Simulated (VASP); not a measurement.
# Os: single point with PBEsol

Crystal: Os.

```xyz
2
Lattice="2.7888 0.0000 0.0000 -1.3944 2.4152 0.0000 0.0000 0.0000 4.3197" Properties=species:S:1:pos:R:3 pbc="T T T"
Os    0.0000    1.6101    1.0799
Os    1.3944    0.8051    3.2398
```

This cell differs from its parent crystal: equal xx and yy strain of +2 %.

```yaml
Program: VASP 6.6.1
Task: single point
Functional: PBEsol
Potentials_or_basis: VASP PAW PBE potentials, release 64 (Os)
Cutoff: 600 eV
k_mesh: 15 × 15 × 9
Occupations: fermi-dirac, width 0.05 eV
Spin: no spin polarisation
Dipole_correction: no
Further_INCAR_settings: ALGO = Normal; EDIFF = 1e-06; NBANDS = 15
```

```
Pressure               : -17.2 GPa
Band gap on the k mesh : zero (bands 8 and 9 overlap by 3.59 eV)
```

Stress tensor (GPa, compression positive):
```
-20.46   0.00   0.00
  0.00 -20.46   0.00
  0.00   0.00 -10.83
```

Levels at points of the mesh, in eV from the Fermi level:
```tsv
k point	band 5	band 6	band 7	band 8	band 9	band 10	band 11	band 12
(0.00, 0.00, 0.00)	-2.43	-2.06	-2.06	-1.64	-1.64	0.23	1.60	1.60
```

It took 41 s on 1 thread of Intel Xeon 8481C (shared host), peak memory 0.2 GiB.

Caveat: the cell differs from its parent crystal (equal xx and yy strain of +2 %); the stress differs along the axes, from -20 to -11 GPa; the PAW data sets were made with another functional, which shifts forces and pressure a little; spin-orbit coupling is left out, which moves the levels of the heavy elements.
